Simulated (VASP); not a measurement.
# GaN (P6_3mc) in VASP: single point with PBE

Aim: the single point of GaN with PBE.

All numbers are computed with VASP 6.6.1; they aren't measurements. Logs are shortened: lines on timing, memory, paths and dates and some standing lists are left out, and cuts for length are marked.

## (1) The cell of the first run

Symmetry: P6_3mc, No. 186, hexagonal system. The conventional cell has a = 3.183 Å, b = 3.183 Å, c = 5.184 Å, α = 90.00°, β = 90.00°, γ = 120.00°. Ga (site symmetry 3m) has 4 N at 1.95 Å within 2.6 Å. Within 2.6 Å of N (site symmetry 3m) lie 4 Ga at 1.95 Å.

## (2) Single point, PBE

INCAR reads:

```
SYSTEM = GaN
  PREC = Accurate
  ENCUT = 600
  EDIFF = 1E-6
  ISMEAR = 0
  SIGMA = 0.01
  LREAL = .False.
  LASPH = .True.
  NELM = 120
  ALGO = Normal
  ISIF = 2
  LWAVE = .False.
  LCHARG = .False.
  GGA = PE
  NBANDS = 26
  GGA_COMPAT = .False.
```

KPOINTS reads:

```
Automatic mesh
0
Gamma
  2 2 2
  0 0 0
```

POSCAR reads:

```
GaN
1.0
    3.1831493765      0.0000000000      0.0000000000
   -1.5915746883      2.7566882241      0.0000000000
    0.0000000000      0.0000000000      5.1836252600
Ga N
2 2
Direct
    0.3333333333      0.6666666667     -0.0008868102
    0.6666666667      0.3333333333      0.4991131898
    0.3333333333      0.6666666667      0.3758868102
    0.6666666667      0.3333333333      0.8758868102
```

Potentials or basis: VASP PAW PBE potentials, release 64 (Ga_d, N).

The run is started by

```
> cat potpaw_PBE.64/Ga_d/POTCAR potpaw_PBE.64/N/POTCAR > POTCAR
> mpirun -np 1 vasp_std > vasp.out
```

OUTCAR:

```text
SYSTEM = GaN
   PREC = Accurate
   ENCUT = 600
   EDIFF = 1E-6
   ISMEAR = 0
   LREAL = .False.
   LASPH = .True.
   NELM = 120
   ISIF = 2
   GGA = PE

 ion  position               nearest neighbor table
   1  0.333  0.667  0.999-   4 1.95   4 1.95   4 1.95   3 1.95
   2  0.667  0.333  0.499-   3 1.95   3 1.95   3 1.95   4 1.95
   3  0.333  0.667  0.376-   2 1.95   2 1.95   2 1.95   1 1.95
   4  0.667  0.333  0.876-   1 1.95   1 1.95   1 1.95   2 1.95

  LATTYP: Found a hexagonal cell.
 ALAT       =     3.1831493765
 C/A-ratio  =     1.6284580605

  Lattice vectors:

 A1 = (   3.1831493765,   0.0000000000,   0.0000000000)
 A2 = (  -1.5915746883,   2.7566882241,   0.0000000000)
 A3 = (   0.0000000000,   0.0000000000,   5.1836252600)

Analysis of symmetry for initial positions (statically):
=====================================================================
 Subroutine PRICEL returns:
 Original cell was already a primitive cell.

 Routine SETGRP: Setting up the symmetry group for a
 hexagonal supercell.

 Subroutine GETGRP returns: Found 12 space group operations
 (whereof  6 operations were pure point group operations)
 out of a pool of 24 trial point group operations.

The static configuration has the point symmetry C_3v.
 The point group associated with its full space group is C_6v.

Analysis of symmetry for dynamics (positions and initial velocities):
=====================================================================
 Subroutine PRICEL returns:
 Original cell was already a primitive cell.

 Routine SETGRP: Setting up the symmetry group for a
 hexagonal supercell.

 Subroutine GETGRP returns: Found 12 space group operations
 (whereof  6 operations were pure point group operations)
 out of a pool of 24 trial point group operations.

The dynamic configuration has the point symmetry C_3v.
 The point group associated with its full space group is C_6v.

 Subroutine INISYM returns: Found 12 space group operations
 (whereof  6 operations are pure point group operations),
 and found     1 'primitive' translations

----------------------------------------------------------------------------------------

                                     Primitive cell

  volume of cell :      45.4861

  direct lattice vectors                    reciprocal lattice vectors
     3.183149376  0.000000000  0.000000000     0.314154280  0.181377058  0.000000000
    -1.591574688  2.756688224  0.000000000     0.000000000  0.362754116  0.000000000
     0.000000000  0.000000000  5.183625260     0.000000000  0.000000000  0.192915180

  length of vectors
     3.183149376  3.183149377  5.183625260     0.362754116  0.362754116  0.192915180

  position of ions in fractional coordinates (direct lattice)
     0.333333333  0.666666667  0.999113190
     0.666666667  0.333333333  0.499113190
     0.333333333  0.666666667  0.375886810
     0.666666667  0.333333333  0.875886810

  ion indices of the primitive-cell ions
   primitive index   ion index
                 1           1
                 2           2
                 3           3
                 4           4

----------------------------------------------------------------------------------------

 KPOINTS: Automatic mesh

Automatic generation of k-mesh.
 Grid dimensions read from file:
 generate k-points for:    2    2    2

 Generating k-lattice:

  Cartesian coordinates                     Fractional coordinates (reciprocal lattice)
     0.157077140  0.090688529  0.000000000     0.500000000  0.000000000  0.000000000
     0.000000000  0.181377058  0.000000000     0.000000000  0.500000000  0.000000000
     0.000000000  0.000000000  0.096457590     0.000000000  0.000000000  0.500000000

  Length of vectors
     0.181377058  0.181377058  0.096457590

  Shift w.r.t. Gamma in fractional coordinates (k-lattice)
     0.000000000  0.000000000  0.000000000

 Subroutine IBZKPT returns following result:
 ===========================================

 Found      4 irreducible k-points:

 Following reciprocal coordinates:
            Coordinates               Weight
  0.000000  0.000000  0.000000      1.000000
  0.500000 -0.000000  0.000000      3.000000
  0.000000  0.000000  0.500000      1.000000
  0.500000 -0.000000  0.500000      3.000000
   k-points           NKPTS =      4   k-points in BZ     NKDIM =      4   number of bands    NBANDS=     26
   number of dos      NEDOS =    301   number of ions     NIONS =      4
   total plane-waves  NPLWV =  32928
   dimension x,y,z NGX =    28 NGY =   28 NGZ =   42
   dimension x,y,z NGXF=    56 NGYF=   56 NGZF=   84
   ions per type =               2   2
   NGX,Y,Z   is equivalent  to a cutoff of  14.62, 14.62, 13.47 a.u.
   NGXF,Y,Z  is equivalent  to a cutoff of  29.25, 29.25, 26.94 a.u.
 SYSTEM =  GaN
   PREC   = accura    normal or accurate (medium, high low for compatibility)
   ISTART =      0    job   : 0-new  1-cont  2-samecut
   ICHARG =      2    charge: 1-file 2-atom 10-const
   ISPIN  =      1    spin polarized calculation?
   LNONCOLLINEAR =      F non collinear calculations
   LSORBIT =      F    spin-orbit coupling
   LASPH  =      T    aspherical Exc in radial PAW
   ENCUT  =  600.0 eV  44.10 Ry    6.64 a.u.   6.36  6.36 10.35*2*pi/ulx,y,z
   NELM   =    120;   NELMIN=  2; NELMDL= -5     # of ELM steps
   EDIFF  = 0.1E-05   stopping-criterion for ELM
   LREAL  =      F    real-space projection
   EDIFFG = 0.1E-04   stopping-criterion for IOM
   NSW    =      0    number of steps for IOM
   IBRION =     -1    ionic relax: 0-MD 1-quasi-New 2-CG
   NFREE  =      0    steps in history (QN), initial steepest desc. (CG)
   ISIF   =      2    stress and relaxation
   ISYM   =      2    0-nonsym 1-usesym 2-fastsym
   POTIM  = 0.5000    time-step for ionic-motion
   TEBEG  =    0.0;   TEEND  =   0.0 temperature during run
   PSTRESS=    0.0 pullay stress
   NELECT =      36.0000    total number of electrons
   NUPDOWN=      -1.0000    fix difference up-down
   EMIN   =  10.00;   EMAX   =-10.00  energy-range for DOS
   EFERMI =   0.00;   METHOD = LEGACY
   ISMEAR =     0;   SIGMA  =   0.01  broadening in eV -4-tet -1-fermi 0-gaus
   EFERMI_NEDOS =   21; number of points for ismear=-14 and -15
   IALGO  =     38    algorithm
   IMIX   =      4    mixing-type and parameters
     AMIX     =   0.40;   BMIX     =  1.00
     AMIX_MAG =   1.60;   BMIX_MAG =  1.00
  volume/ion in A,a.u.               =      11.37        76.74
  Fermi-wavevector in a.u.,A,eV,Ry     =   1.514315  2.861641 31.200201  2.293150
  Thomas-Fermi vector in A             =   2.623989
   LORBIT       =      0    0 simple, 1 ext, 2 COOP (PROOUT), +10 PAW based schemes
   GGA     = PE    functional components
   LHFCALC =     F    Hartree Fock is set to
   AEXX    =    0.0000 exact exchange contribution
   IVDW    =     0    specifies the selected vdW correction
   LEPSILON=     F    determine dielectric tensor
   LRPA    =     F    only Hartree local field effects (RPA)
 non-spin polarized calculation
 Gauss-broadening in eV      SIGMA  =   0.01
  energy-cutoff  :      600.00
  volume of cell :       45.49
 maximum number of plane-waves:      1522
 NGX is ok and might be reduce to    28

 number of electron      35.9999996 magnetization

 Free energy of the ion-electron system (eV)
  ---------------------------------------------------
  ext. energy  EPLUGINS =         0.00000000
  ---------------------------------------------------
  free energy    TOTEN  =       -22.64871310 eV

  energy without entropy =      -22.64871310  energy(sigma->0) =      -22.64871310

 E-fermi :   5.7421     XC(G=0): -11.6246

 val. band max:        5.6766239335   @ k =   0.0000   0.0000   0.0000
 cond. band min:       7.4941772305   @ k =   0.0000   0.0000   0.0000
 fundamental gap:      1.8175532970
 Fermi energy:         5.7421119425

 k-point     1 :       0.0000    0.0000    0.0000
  band No.  band energies     occupation
      1     -10.4366      2.00000
      2      -9.5738      2.00000
      3      -8.1204      2.00000
      4      -8.0900      2.00000
      5      -8.0900      2.00000
      6      -8.0288      2.00000
[... 18 lines left out ...]
     25      17.1597      0.00000
     26      17.1597      0.00000

 k-point     2 :       0.5000   -0.0000    0.0000
  band No.  band energies     occupation
      1      -9.5746      2.00000
      2      -9.4215      2.00000
      3      -8.0513      2.00000
      4      -8.0252      2.00000
      5      -7.9368      2.00000
      6      -7.8901      2.00000
[... 18 lines left out ...]
     25      18.0210      0.00000
     26      18.8109      0.00000

 k-point     3 :       0.0000    0.0000    0.5000
  band No.  band energies     occupation
      1      -9.8826      2.00000
      2      -9.8826      2.00000
      3      -8.0697      2.00000
      4      -8.0697      2.00000
      5      -8.0697      2.00000
      6      -8.0697      2.00000
[... 18 lines left out ...]
     25      15.8353      0.00000
     26      15.8353      0.00000

 k-point     4 :       0.5000   -0.0000    0.5000
  band No.  band energies     occupation
      1      -9.4460      2.00000
      2      -9.4460      2.00000
      3      -8.0539      2.00000
      4      -8.0539      2.00000
      5      -7.9263      2.00000
      6      -7.9263      2.00000
[... 18 lines left out ...]
     25      17.7348      0.00000
     26      17.7348      0.00000

------------------------ aborting loop because EDIFF is reached ----------------------------------------

  FORCE on cell =-STRESS in cart. coord.  units (eV):
  Direction    XX          YY          ZZ          XY          YZ          ZX
  --------------------------------------------------------------------------------------
  -------------------------------------------------------------------------------------
  Total        3.1546064      3.1546064      0.1860680     -0.0000000      0.0000000      0.0000000
  in kB      111.1162304    111.1162304      6.5539632     -0.0000000      0.0000000      0.0000000
  external PRESSURE =      76.2621413 kB  Pullay stress =       0.0000000 kB

 VOLUME and BASIS-vectors are now :
 -----------------------------------------------------------------------------
  energy-cutoff  :      600.00
  volume of cell :       45.49
      direct lattice vectors                 reciprocal lattice vectors
     3.183149376  0.000000000  0.000000000     0.314154280  0.181377058  0.000000000
    -1.591574688  2.756688224  0.000000000     0.000000000  0.362754116  0.000000000
     0.000000000  0.000000000  5.183625260     0.000000000  0.000000000  0.192915180

 POSITION                                       TOTAL-FORCE (eV/Angst)
 -----------------------------------------------------------------------------------
     -0.00000      1.83779      5.17903         0.000000      0.000000      0.175805
      1.59157      0.91890      2.58722        -0.000000      0.000000      0.175805
     -0.00000      1.83779      1.94846         0.000000      0.000000     -0.175805
      1.59157      0.91890      4.54027        -0.000000      0.000000     -0.175805
 -----------------------------------------------------------------------------------
    total drift:                               -0.000000     -0.000000     -0.000650

  FREE ENERGIE OF THE ION-ELECTRON SYSTEM (eV)
  ---------------------------------------------------
  free  energy   TOTEN  =       -22.6487131032 eV

  energy  without entropy=      -22.6487131032  energy(sigma->0) =      -22.64871310
```

It took 14 s on 1 thread of Intel Xeon 8481C, shared host; peak memory 0.17 GiB.

Results:

| Property | Result |
| --- | --- |
| Free energy | -22.6487 eV |
| Pressure | 7.6 GPa |
| Largest force | 0.176 eV/Å |
| Band gap on the k mesh | 1.82 eV |

Forces in eV/Å, atoms in the order of the input:
```
Ga   0.000  0.000  0.176
Ga   0.000  0.000  0.176
N    0.000  0.000 -0.176
N    0.000  0.000 -0.176
```

Stress tensor (GPa, compression positive):
```
11.11  0.00  0.00
 0.00 11.11  0.00
 0.00  0.00  0.66
```

Levels at points of the mesh, in eV from the valence-band top:
| k point | band 14 | band 15 | band 16 | band 17 | band 18 | band 19 | band 20 | band 21 | band 22 | band 23 |
| --- | --- | --- | --- | --- | --- | --- | --- | --- | --- | --- |
| (0.00, 0.00, 0.00) | -1.07 | -1.07 | -0.07 | 0.00 | 0.00 | 1.82 | 4.05 | 9.16 | 9.63 | 9.63 |
| (0.50, 0.00, 0.00) | -5.45 | -4.35 | -2.83 | -2.32 | -1.03 | 4.82 | 5.41 | 5.90 | 8.57 | 10.16 |
| (0.00, 0.00, 0.50) | -3.97 | -0.55 | -0.55 | -0.55 | -0.55 | 4.13 | 4.13 | 8.31 | 8.31 | 10.16 |
| (0.50, 0.00, 0.50) | -6.79 | -2.01 | -2.01 | -1.97 | -1.97 | 4.20 | 4.20 | 7.57 | 7.57 | 9.89 |

Caveat: the k points lie up to 1.14 Å⁻¹ apart, too coarse for converged energies, forces and pressures.
